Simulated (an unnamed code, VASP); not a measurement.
# GaNi: VASP beside the unnamed code

```xyz
2
Lattice="2.7158 0.0000 0.0000 0.0000 2.7158 0.0000 0.0000 0.0000 3.2590" Properties=species:S:1:pos:R:3 pbc="T T T"
Ga    0.0000    0.0000    0.0000
Ni    1.3579    1.3579    1.6295
```

Alike in both runs: task single point; functional r2SCAN; k mesh 18 × 18 × 18; occupations gaussian, width 0.15 eV; no spin polarisation.

|  | VASP | unnamed code |
| --- | --- | --- |
| version | VASP 6.6.1 | unnamed code |
| potentials or method | VASP PAW PBE potentials, release 64 (Ga_d, Ni) | scalar-relativistic, plane waves, PAW |
| plane-wave cutoff (eV) | 520 | 500 |
| valence electrons in the cell | 23 | 31 |

The unnamed code gave:

```
gap on the k mesh at the Fermi level (eV)                     : none
pressure (GPa)                                                : -0.8
traceless stress, the component that is largest in VASP (GPa) : -2.61
```

Problem. Which values does VASP return?

Solution. gap on the k mesh at the Fermi level (eV): none; pressure (GPa): -0.4; traceless stress, the component that is largest in VASP (GPa): -2.75.

VASP's potentials were made for PBE, not for r2SCAN. A gap of «none» marks a metal or a gap that the smearing closes. VASP's potentials hold 23 valence electrons a cell and the unnamed code's 31, so a difference there can come from the potentials and not from the codes.

Run times:

- unnamed code: 14 s of wall time on 1 thread of an Intel Xeon 6975P-C (Granite Rapids), started by `dft run input.yaml --threads 1 --pin off --max-ram 2560MiB --backend cpu --events-out ev --progress --plain --runs-dir out`.

Each run was timed once on a host shared with other jobs, which can slow it. A run may also have computed things that aren't shown. The unnamed code was a development build. These times show the scale of the cost.
